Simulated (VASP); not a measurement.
Input of a VASP 6.6.1 run:

File INCAR:

```
SYSTEM = ZrO2
PREC = Accurate
ENCUT = 600
EDIFF = 1E-7
ISMEAR = 0
SIGMA = 0.02
LREAL = .False.
LASPH = .True.
NELM = 120
ALGO = Normal
ISIF = 3
LWAVE = .False.
LCHARG = .False.
GGA = PE
IBRION = 2
NSW = 100
EDIFFG = -0.005
GGA_COMPAT = .False.
NELMIN = 4
```

Contents of KPOINTS:

```
regular mesh
0
Gamma
  8 8 8
  0 0 0
```

The input POSCAR:

```
ZrO2
1.0
    0.0000000000      2.5450000000      2.5450000000
    2.5450000000      0.0000000000      2.5450000000
    2.5450000000      2.5450000000      0.0000000000
Zr O
1 2
Direct
    0.0000000000      0.0000000000      0.0000000000
    0.2500000000      0.2500000000      0.2500000000
    0.7500000000      0.7500000000      0.7500000000
```

Potentials or basis: VASP PAW PBE potentials, release 64 (Zr_sv, O).

Launch:

```console
$ cat potpaw_PBE.64/Zr_sv/POTCAR potpaw_PBE.64/O/POTCAR > POTCAR
$ mpirun -np 1 vasp_std > vasp.out
```

Q: What does it give for the relaxed cell?

A: a = 3.618 Å, b = 3.618 Å, c = 3.618 Å, α = 60.00°, β = 60.00°, γ = 60.00°.

Q: Estimate the band gap on the k mesh.

A: 3.31 eV (least direct gap 3.74 eV).

Step by step:
| step | energy change (eV) | largest force (eV/Å) | pressure (GPa) | volume (Å³) |
| --- | --- | --- | --- | --- |
| 1 | 0.0000 | 0.0000 | 3.80 | 32.97 |
| 2 | 0.0055 | 0.0000 | -4.91 | 34.23 |
| 3 | -0.0060 | 0.0000 | -0.01 | 33.49 |

A k mesh can miss the band edges. PBE usually gives volumes a little too large and moduli too small.

The PBE cell relaxation behind this (3 atoms in its input) took 55 s of wall time on one MPI rank of AMD EPYC 7R13 (Zen 3). The host was shared, so the time is rough.
